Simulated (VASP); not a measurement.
MoS2: single point with PBE

MoS2, a slab with vacuum:

```
CELL_PARAMETERS angstrom
3.16000 0.00000 0.00000
-1.58000 2.73664 0.00000
0.00000 0.00000 18.00000
ATOMIC_POSITIONS crystal
Mo 0.33333 0.66667 0.50000
S 0.66667 0.33333 0.58811
S 0.66667 0.33333 0.41189
```

- Program: VASP 6.6.1
- Task: single point
- Functional: PBE
- Potentials or basis: VASP PAW PBE potentials, release 64 (Mo_sv, S)
- Cutoff: 400 eV
- k mesh: 12 × 12 × 1
- Occupations: gaussian, width 0.01 eV
- Spin: no spin polarisation
- Dipole correction: no
- Further INCAR settings: ALGO = Normal; EDIFF = 1e-06; NBANDS = 20; NELMDL = -8

| Item | Value |
| --- | --- |
| Largest force | 0.283 eV/Å |
| Band gap on the k mesh | 1.79 eV, direct |

Forces in eV/Å, atoms in the order of the input:
```
Mo   0.000  0.000  0.000
S    0.000  0.000 -0.283
S    0.000  0.000  0.283
```

Levels at points of the mesh, in eV from the valence-band top:
| k point | band 11 | band 12 | band 13 | band 14 | band 15 | band 16 |
| --- | --- | --- | --- | --- | --- | --- |
| (0.00, 0.00, 0.00) | -1.39 | -1.39 | -0.16 | 2.79 | 2.79 | 2.98 |
| (0.50, 0.00, 0.00) | -2.00 | -0.88 | -0.66 | 2.33 | 2.80 | 3.84 |

Wall time 53 s on 1 thread of Intel(R) Xeon(R) Platinum 8375C CPU @ 2.90GHz (Ice Lake), on a shared host, peak memory 0.24 GiB.
